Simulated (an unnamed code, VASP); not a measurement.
**One calculation of Bi3Te2, two programs**

```
CELL_PARAMETERS angstrom
5.67861 0.00000 0.00000
-2.83930 4.91782 0.00000
0.00000 0.00000 6.47446
ATOMIC_POSITIONS crystal
Bi 0.00000 0.00000 0.00000
Bi 0.33333 0.66667 0.75965
Bi 0.66667 0.33333 0.24035
Te 0.33333 0.66667 0.23203
Te 0.66667 0.33333 0.76797
```

Alike in both runs: functional PBE; k mesh 6 × 6 × 4; occupations gaussian, width 0.1 eV; no spin polarisation.

The unnamed code relaxed the structure, and its values are those at the end. VASP's run is a single point on that final structure, the one shown.

|  | VASP | unnamed code |
| --- | --- | --- |
| version | VASP 6.6.1 | unnamed code |
| potentials or method | VASP PAW PBE potentials, release 64 (Bi_d, Te) | scalar-relativistic, plane waves, PAW |
| plane-wave cutoff (eV) | 520 | 420 |
| valence electrons in the cell | 57 | 77 |

```tsv
	VASP	unnamed code	unnamed code less VASP
gap on the k mesh at the Fermi level (eV)	none	none	-
pressure (GPa)	-0.1	-0.1	+0.05
rms of the force components (eV/Å)	0.016	0.016	-0.0010
```

A gap of «none» marks a metal or a gap that the smearing closes. VASP's potentials hold 57 valence electrons a cell and the unnamed code's 77, so a difference there can come from the potentials and not from the codes.

Spin-orbit coupling is off throughout.

How long it took:

- unnamed code: 25 s of wall time on 1 thread of an Intel Xeon 6975P-C (Granite Rapids), started by `dft run input.yaml --threads 1 --pin off --max-ram 2560MiB --backend cpu --events-out ev --progress --plain --runs-dir out`.

Each run was timed once on a host shared with other jobs, which can slow it. The unnamed code's time covers its whole relaxation, of 4 steps. The unnamed code was a development build.
